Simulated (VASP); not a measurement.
# Ni (Fm-3m) in VASP: a series of runs

Ni is run at these levels: PBE; tasks: single point.

Program: VASP 6.6.1. These are calculated values, not measurements. Logs are shortened: lines on timing, memory, paths and dates and some standing lists are left out, and cuts for length are marked.

**1. The cell of the first run**

The structure is cubic, space group Fm-3m (No. 225). Conventional cell: a = 3.535 Å, b = 3.535 Å, c = 3.535 Å, α = 90.00°, β = 90.00°, γ = 90.00°. Ni (site symmetry m-3m) has 12 Ni at 2.50 Å within 3.3 Å.

**2. Single point, PBE, collinear spin, ferromagnetic start**

Contents of INCAR:

```
SYSTEM = Ni
  PREC = Accurate
  ENCUT = 520
  EDIFF = 1E-6
  ISMEAR = -1
  SIGMA = 0.05
  LREAL = .False.
  LASPH = .True.
  NELM = 150
  ALGO = Normal
  ISIF = 2
  LWAVE = .False.
  LCHARG = .False.
  ISPIN = 2
  MAGMOM = 2 2
  LORBIT = 11
  LMAXMIX = 4
  GGA = PE
  ISYM = 0
  NBANDS = 21
```

Contents of KPOINTS:

```
Automatic mesh
0
Gamma
  8 13 10
  0 0 0
```

Contents of POSCAR:

```
Ni
1.0
   -1.7673500000     -3.5347000000     -1.7673500000
   -1.7673500000      0.0000000000     -1.7673500000
    1.7673500000      0.0000000000     -1.7673500000
Ni
2
Direct
    0.0000000000      0.0000000000      0.0000000000
    0.5000000000      0.0000000000      0.5000000000
```

Potentials or basis: VASP PAW PBE potentials, release 64 (Ni).

Run with:

```sh
$ cat potpaw_PBE.64/Ni/POTCAR > POTCAR
$ mpirun -np 1 vasp_std > vasp.out
```

OUTCAR:

```text
SYSTEM = Ni
   PREC = Accurate
   ENCUT = 520
   EDIFF = 1E-6
   ISMEAR = -1
   LREAL = .False.
   LASPH = .True.
   NELM = 150
   ISIF = 2
   ISPIN = 2
   LORBIT = 11
   GGA = PE
   ISYM = 0

 ion  position               nearest neighbor table
   1  0.000  0.000  0.000-   2 2.50   2 2.50   2 2.50   2 2.50   2 2.50   2 2.50   2 2.50   2 2.50

   2  0.500  0.000  0.500-   1 2.50   1 2.50   1 2.50   1 2.50   1 2.50   1 2.50   1 2.50   1 2.50

IMPORTANT INFORMATION: All symmetrisations will be switched off!
NOSYMM: (Re-)initialisation of all symmetry stuff for point group C_1.

----------------------------------------------------------------------------------------

                                     Primitive cell

  volume of cell :      22.0815

  direct lattice vectors                    reciprocal lattice vectors
    -1.767350000 -3.534700000 -1.767350000     0.000000000 -0.282909441  0.000000000
    -1.767350000  0.000000000 -1.767350000    -0.282909441  0.282909441 -0.282909441
     1.767350000  0.000000000 -1.767350000     0.282909441  0.000000000 -0.282909441

  length of vectors
     4.329105697  2.499410339  2.499410339     0.282909441  0.490013525  0.400094368

  position of ions in fractional coordinates (direct lattice)
     0.000000000  0.000000000  0.000000000
     0.500000000  0.000000000  0.500000000

  ion indices of the primitive-cell ions
   primitive index   ion index
                 1           1
                 2           2

----------------------------------------------------------------------------------------

 KPOINTS: Automatic mesh

Automatic generation of k-mesh.
 Grid dimensions read from file:
 generate k-points for:    8   13   10

 Generating k-lattice:

  Cartesian coordinates                     Fractional coordinates (reciprocal lattice)
     0.000000000 -0.035363680  0.000000000     0.125000000  0.000000000  0.000000000
    -0.021762265  0.021762265 -0.021762265     0.000000000  0.076923077  0.000000000
     0.028290944  0.000000000 -0.028290944     0.000000000  0.000000000  0.100000000

  Length of vectors
     0.035363680  0.037693348  0.040009437

  Shift w.r.t. Gamma in fractional coordinates (k-lattice)
     0.000000000  0.000000000  0.000000000

 -----------------------------------------------------------------------------
|                                                                             |
|           W    W    AA    RRRRR   N    N  II  N    N   GGGG   !!!           |
|           W    W   A  A   R    R  NN   N  II  NN   N  G    G  !!!           |
|           W    W  A    A  R    R  N N  N  II  N N  N  G       !!!           |
|           W WW W  AAAAAA  RRRRR   N  N N  II  N  N N  G  GGG   !            |
|           WW  WW  A    A  R   R   N   NN  II  N   NN  G    G                |
|           W    W  A    A  R    R  N    N  II  N    N   GGGG   !!!           |
|                                                                             |
[... 91 lines left out ...]
   IVDW    =     0    specifies the selected vdW correction
   LEPSILON=     F    determine dielectric tensor
   LRPA    =     F    only Hartree local field effects (RPA)
 spin polarized calculation
  energy-cutoff  :      520.00
  volume of cell :       22.08
 maximum number of plane-waves:       613
   NGX = 17   NGY =  9   NGZ =  9

 number of electron      19.9999987 magnetization       1.3069164

 Free energy of the ion-electron system (eV)
  ---------------------------------------------------
  ext. energy  EPLUGINS =         0.00000000
  ---------------------------------------------------
  free energy    TOTEN  =       -10.95411884 eV

  energy without entropy =      -10.92591374  energy(sigma->0) =      -10.94001629

 E-fermi :   9.1727     XC(G=0): -13.1699

 val. band max:        9.1725013998   @ k =  -0.3750   0.3077   0.4000
 cond. band min:       9.1729424221   @ k =   0.3750   0.3846   0.5000
 fundamental gap:      0.0004410224
 Fermi energy:         9.1727298031

 spin component 1

 k-point     1 :       0.0000    0.0000    0.0000
  band No.  band energies     occupation
      1       0.2591      1.00000
      2       4.5978      1.00000
      3       5.0284      1.00000
      4       6.7467      1.00000
      5       6.7549      1.00000
      6       6.7577      1.00000
[... 565 lines left out ...]
     20      37.9104      0.00000
     21      38.1849      0.00000

 [... further k-points ...]

 spin component 2

 k-point     1 :       0.0000    0.0000    0.0000
  band No.  band energies     occupation
      1       0.2285      1.00000
      2       4.9625      1.00000
      3       5.6797      1.00000
      4       7.5327      1.00000
      5       7.5338      1.00000
      6       7.5396      1.00000
[... 565 lines left out ...]
     20      37.8784      0.00000
     21      38.1561      0.00000

 [... further k-points ...]

------------------------ aborting loop because EDIFF is reached ----------------------------------------

  FORCE on cell =-STRESS in cart. coord.  units (eV):
  Direction    XX          YY          ZZ          XY          YZ          ZX
  --------------------------------------------------------------------------------------
  -------------------------------------------------------------------------------------
  Total       -0.3607765     -0.3468801     -0.3607807      0.0018245      0.0018236     -0.0265894
  in kB      -26.1770744    -25.1687859    -26.1773780      0.1323824      0.1323174     -1.9292611
  external PRESSURE =     -25.8410794 kB  Pullay stress =       0.0000000 kB

 VOLUME and BASIS-vectors are now :
 -----------------------------------------------------------------------------
  energy-cutoff  :      520.00
  volume of cell :       22.08
      direct lattice vectors                 reciprocal lattice vectors
    -1.767350000 -3.534700000 -1.767350000     0.000000000 -0.282909441  0.000000000
    -1.767350000  0.000000000 -1.767350000    -0.282909441  0.282909441 -0.282909441
     1.767350000  0.000000000 -1.767350000     0.282909441  0.000000000 -0.282909441

 POSITION                                       TOTAL-FORCE (eV/Angst)
 -----------------------------------------------------------------------------------
      0.00000      0.00000      0.00000         0.000000     -0.000000      0.000001
      0.00000     -1.76735     -1.76735        -0.000000      0.000000     -0.000001
 -----------------------------------------------------------------------------------
    total drift:                               -0.000000      0.000000      0.000000

  FREE ENERGIE OF THE ION-ELECTRON SYSTEM (eV)
  ---------------------------------------------------
  free  energy   TOTEN  =       -10.9541188378 eV

  energy  without entropy=      -10.9259137376  energy(sigma->0) =      -10.94001629

 total charge

# of ion       s       p       d       tot
------------------------------------------
    1        0.492   0.486   8.306   9.284
    2        0.492   0.486   8.306   9.284
--------------------------------------------------
tot          0.984   0.972  16.612  18.567

 magnetization (x)

# of ion       s       p       d       tot
------------------------------------------
    1       -0.006  -0.024   0.696   0.666
    2       -0.006  -0.024   0.696   0.666
--------------------------------------------------
tot         -0.011  -0.048   1.391   1.332
```

OSZICAR:

```text
N       E                     dE             d eps       ncg     rms          rms(c)
DAV:   1     0.973889557185E+02    0.97389E+02   -0.88455E+03 47834   0.135E+03
DAV:   2    -0.678345461785E+01   -0.10417E+03   -0.95891E+02 44848   0.234E+02
DAV:   3    -0.125777294879E+02   -0.57943E+01   -0.56149E+01 49623   0.635E+01
DAV:   4    -0.126547476112E+02   -0.77018E-01   -0.76953E-01 50223   0.679E+00
DAV:   5    -0.126570972571E+02   -0.23496E-02   -0.23495E-02 50203   0.117E+00    0.155E+01
DAV:   6    -0.117175312685E+02    0.93957E+00   -0.82591E+00 51440   0.596E+01    0.927E+00
DAV:   7    -0.109870419685E+02    0.73049E+00   -0.17879E+00 51250   0.250E+01    0.247E+00
DAV:   8    -0.109622762027E+02    0.24766E-01   -0.13340E-02 62523   0.128E+00    0.133E+00
DAV:   9    -0.109565664821E+02    0.57097E-02   -0.12418E-03 65247   0.795E-01    0.570E-01
DAV:  10    -0.109578421712E+02   -0.12757E-02   -0.13259E-02 58896   0.311E+00    0.894E-01
DAV:  11    -0.109541068271E+02    0.37353E-02   -0.74095E-03 57384   0.246E+00    0.457E-02
DAV:  12    -0.109541234770E+02   -0.16650E-04   -0.11722E-04 47726   0.897E-02    0.252E-02
DAV:  13    -0.109541189787E+02    0.44983E-05   -0.35586E-06 64285   0.229E-02    0.147E-02
DAV:  14    -0.109541188378E+02    0.14092E-06   -0.11670E-06 32607   0.107E-02
   1 F= -.10954119E+02 E0= -.10940016E+02  d E =-.282051E-01  mag=     1.3071
```

stdout:

```text
POSCAR found type information on POSCAR Ni
 POSCAR found :  1 types and       2 ions
 scaLAPACK will be used
 LDA part: xc-table for (Slater+PW92), standard interpolation
 -----------------------------------------------------------------------------
|                                                                             |
|           W    W    AA    RRRRR   N    N  II  N    N   GGGG   !!!           |
|           W    W   A  A   R    R  NN   N  II  NN   N  G    G  !!!           |
|           W    W  A    A  R    R  N N  N  II  N N  N  G       !!!           |
|           W WW W  AAAAAA  RRRRR   N  N N  II  N  N N  G  GGG   !            |
|           WW  WW  A    A  R   R   N   NN  II  N   NN  G    G                |
|           W    W  A    A  R    R  N    N  II  N    N   GGGG   !!!           |
|                                                                             |
|     Your reciprocal lattice and k-lattice belong to different lattice       |
|     classes:                                                                |
|                                                                             |
|        The reciprocal lattice is simple tetragonal,                         |
|        whereas your k-lattice is simple monoclinic.                         |
|                                                                             |
|     Results are often still useful ...                                      |
|                                                                             |
 -----------------------------------------------------------------------------

 POSCAR, INCAR and KPOINTS ok, starting setup
 FFT: planning ... GRIDC
 FFT: planning ... GRID_SOFT
 FFT: planning ... GRID
 WAVECAR not read
 entering main loop
```

Run time: 4.4 min. Hardware: 1 thread of Intel Xeon 8259CL, shared host; peak memory 0.41 GiB.

What came out:

```yaml
Free_energy: -10.9541 eV
Pressure: -2.6 GPa
Net_moment: 1.31 μB per cell
Site_moments: Ni +0.67 μB
Valence_electrons_inside_the_program's_atomic_spheres: Ni 9.28
```

Levels at points of the mesh, in eV from the Fermi level:
Spin up:
| k point | band 7 | band 8 | band 9 | band 10 | band 11 | band 12 | band 13 | band 14 | band 15 | band 16 |
| --- | --- | --- | --- | --- | --- | --- | --- | --- | --- | --- |
| (0.00, 0.00, 0.00) | -1.27 | -1.26 | -0.57 | -0.50 | -0.50 | 2.44 | 9.08 | 14.68 | 14.68 | 19.53 |
| (0.50, 0.00, 0.00) | -1.60 | -1.60 | -1.60 | -1.60 | -0.92 | -0.92 | 19.06 | 19.06 | 19.06 | 19.06 |
| (0.00, 0.00, 0.50) | -1.68 | -1.68 | -1.40 | -1.40 | 0.91 | 0.91 | 11.39 | 11.39 | 12.76 | 12.76 |
| (0.50, 0.00, 0.50) | -0.63 | -0.63 | -0.63 | -0.63 | -0.27 | -0.27 | 5.54 | 5.54 | 22.09 | 22.09 |
Spin down:
```
           k point  band 8  band 9  band 10  band 11  band 12  band 13
(0.00, 0.00, 0.00)   -0.65    0.06     0.39     0.39     2.40     9.33
(0.50, 0.00, 0.00)   -0.79   -0.78    -0.78    -0.30    -0.30    19.14
(0.00, 0.00, 0.50)   -1.11   -0.56    -0.56     1.51     1.51    11.58
(0.50, 0.00, 0.50)   -0.33    0.15     0.15     0.16     0.16     5.98
```

**3. Single point, PBE, collinear spin**

Contents of INCAR:

```
  PREC = Accurate
  ENCUT = 520
  EDIFF = 1E-7
  ISMEAR = -1
  SIGMA = 0.05
  LREAL = False
  LASPH = True
  NELM = 150
  ALGO = Normal
  ISIF = 2
  LWAVE = False
  LCHARG = False
  ISPIN = 2
  MAGMOM = 2 0
  LORBIT = 11
  LMAXMIX = 4
  GGA = PE
  ISYM = 0
  NBANDS = 21
```

Contents of KPOINTS:

```
Automatic mesh
0
Gamma
  8 13 10
```

POSCAR is that of step 2.

Potentials or basis: VASP PAW PBE potentials, release 64 (Ni).

Run with:

```sh
$ cat potpaw_PBE.64/Ni/POTCAR > POTCAR
$ mpirun -np 1 vasp_std > vasp.out
```

OUTCAR:

```text
PREC = Accurate
   ENCUT = 520
   EDIFF = 1E-7
   ISMEAR = -1
   LREAL = False
   LASPH = True
   NELM = 150
   ISIF = 2
   ISPIN = 2
   LORBIT = 11
   GGA = PE
   ISYM = 0

 ion  position               nearest neighbor table
   1  0.000  0.000  0.000-   2 2.50   2 2.50   2 2.50   2 2.50   2 2.50   2 2.50   2 2.50   2 2.50

   2  0.500  0.000  0.500-   1 2.50   1 2.50   1 2.50   1 2.50   1 2.50   1 2.50   1 2.50   1 2.50

IMPORTANT INFORMATION: All symmetrisations will be switched off!
NOSYMM: (Re-)initialisation of all symmetry stuff for point group C_1.

[... 1338 lines left out ...]
  external PRESSURE =     -24.9571339 kB  Pullay stress =       0.0000000 kB

 VOLUME and BASIS-vectors are now :
 -----------------------------------------------------------------------------
  energy-cutoff  :      520.00
  volume of cell :       22.08
      direct lattice vectors                 reciprocal lattice vectors
    -1.767350000 -3.534700000 -1.767350000     0.000000000 -0.282909441  0.000000000
    -1.767350000  0.000000000 -1.767350000    -0.282909441  0.282909441 -0.282909441
     1.767350000  0.000000000 -1.767350000     0.282909441  0.000000000 -0.282909441

 POSITION                                       TOTAL-FORCE (eV/Angst)
 -----------------------------------------------------------------------------------
      0.00000      0.00000      0.00000        -0.000000      0.000000      0.000000
      0.00000     -1.76735     -1.76735         0.000000     -0.000000     -0.000000
 -----------------------------------------------------------------------------------
    total drift:                               -0.000000     -0.000000      0.000000

  FREE ENERGIE OF THE ION-ELECTRON SYSTEM (eV)
  ---------------------------------------------------
  free  energy   TOTEN  =       -10.9541184254 eV

  energy  without entropy=      -10.9259127958  energy(sigma->0) =      -10.94001561

 total charge

# of ion       s       p       d       tot
------------------------------------------
    1        0.492   0.486   8.306   9.284
    2        0.492   0.486   8.306   9.284
--------------------------------------------------
tot          0.984   0.972  16.612  18.567

 magnetization (x)

# of ion       s       p       d       tot
------------------------------------------
    1       -0.006  -0.024   0.696   0.666
    2       -0.006  -0.024   0.696   0.666
--------------------------------------------------
tot         -0.011  -0.048   1.391   1.332
```

Run time: 5.6 min. Hardware: 1 thread of Intel Xeon 8259CL, shared host; peak memory 0.42 GiB.

Results:

```
Free energy                                           : -10.9541 eV
Pressure                                              : -2.5 GPa
Net moment                                            : 1.31 μB per cell
Site moments                                          : Ni +0.67 μB
Valence electrons inside the program's atomic spheres : Ni 9.28
```

Stress tensor (GPa, compression positive):
```
-2.53  0.01 -0.19
 0.01 -2.43  0.01
-0.19  0.01 -2.53
```

Levels at points of the mesh, in eV from the Fermi level:
Spin up:
| k point | band 9 | band 10 | band 11 | band 12 | band 13 | band 14 |
| --- | --- | --- | --- | --- | --- | --- |
| (0.00, 0.00, 0.00) | -0.57 | -0.50 | -0.50 | 2.44 | 9.08 | 14.68 |
| (0.50, 0.00, 0.00) | -1.60 | -1.60 | -0.92 | -0.92 | 19.06 | 19.06 |
| (0.00, 0.00, 0.50) | -1.40 | -1.40 | 0.91 | 0.91 | 11.39 | 11.39 |
| (0.50, 0.00, 0.50) | -0.63 | -0.63 | -0.27 | -0.27 | 5.54 | 5.54 |
Spin down:
```
           k point  band 7  band 8  band 9  band 10  band 11  band 12  band 13  band 14
(0.00, 0.00, 0.00)   -0.66   -0.65    0.06     0.39     0.39     2.40     9.33    14.70
(0.50, 0.00, 0.00)   -0.79   -0.79   -0.78    -0.78    -0.30    -0.30    19.14    19.14
(0.00, 0.00, 0.50)   -1.11   -1.11   -0.56    -0.56     1.51     1.51    11.58    11.58
(0.50, 0.00, 0.50)   -0.33   -0.33    0.15     0.15     0.16     0.16     5.98     5.98
```

**4. Single point, PBE, collinear spin, ferromagnetic start**

Contents of INCAR:

```
  PREC = Accurate
  ENCUT = 520
  EDIFF = 1E-6
  ISMEAR = -1
  SIGMA = 0.05
  LREAL = False
  LASPH = True
  NELM = 150
  ALGO = Normal
  ISIF = 2
  LWAVE = False
  LCHARG = False
  ISPIN = 2
  MAGMOM = 2 2
  LORBIT = 11
  LMAXMIX = 4
  GGA = PE
  NBANDS = 21
  ISYM = 0
```

KPOINTS is that of step 3.

POSCAR is that of step 3.

Run with:

```sh
$ cat potpaw_PBE.64/Ni/POTCAR > POTCAR
$ mpirun -np 1 vasp_std > vasp.out
```

Run time: 2.2 min. Hardware: 1 thread of Intel Xeon 6975P-C (Granite Rapids), shared host; peak memory 0.41 GiB.

The run converged. Its results:

- Free energy: -10.9541 eV
- Pressure: -2.6 GPa
- Net moment: 1.31 μB per cell
- Site moments: Ni +0.67 μB
- Valence electrons inside the program's atomic spheres: Ni 9.28

Stress tensor (GPa, compression positive):
```
-2.62  0.01 -0.19
 0.01 -2.52  0.01
-0.19  0.01 -2.62
```

Levels at points of the mesh, in eV from the Fermi level:
Spin up:
```csv
k point,band 8,band 9,band 10,band 11,band 12,band 13,band 14,band 15
"(0.00, 0.00, 0.00)",-1.26,-0.57,-0.50,-0.50,2.44,9.08,14.68,14.68
"(0.50, 0.00, 0.00)",-1.60,-1.60,-1.60,-0.92,-0.92,19.06,19.06,19.06
"(0.00, 0.00, 0.50)",-1.68,-1.40,-1.40,0.91,0.91,11.39,11.39,12.76
"(0.50, 0.00, 0.50)",-0.63,-0.63,-0.63,-0.27,-0.27,5.54,5.54,22.09
```
Spin down:
| k point | band 8 | band 9 | band 10 | band 11 | band 12 | band 13 |
| --- | --- | --- | --- | --- | --- | --- |
| (0.00, 0.00, 0.00) | -0.65 | 0.06 | 0.39 | 0.39 | 2.40 | 9.33 |
| (0.50, 0.00, 0.00) | -0.79 | -0.78 | -0.78 | -0.30 | -0.30 | 19.14 |
| (0.00, 0.00, 0.50) | -1.11 | -0.56 | -0.56 | 1.51 | 1.51 | 11.58 |
| (0.50, 0.00, 0.50) | -0.33 | 0.15 | 0.15 | 0.16 | 0.16 | 5.98 |
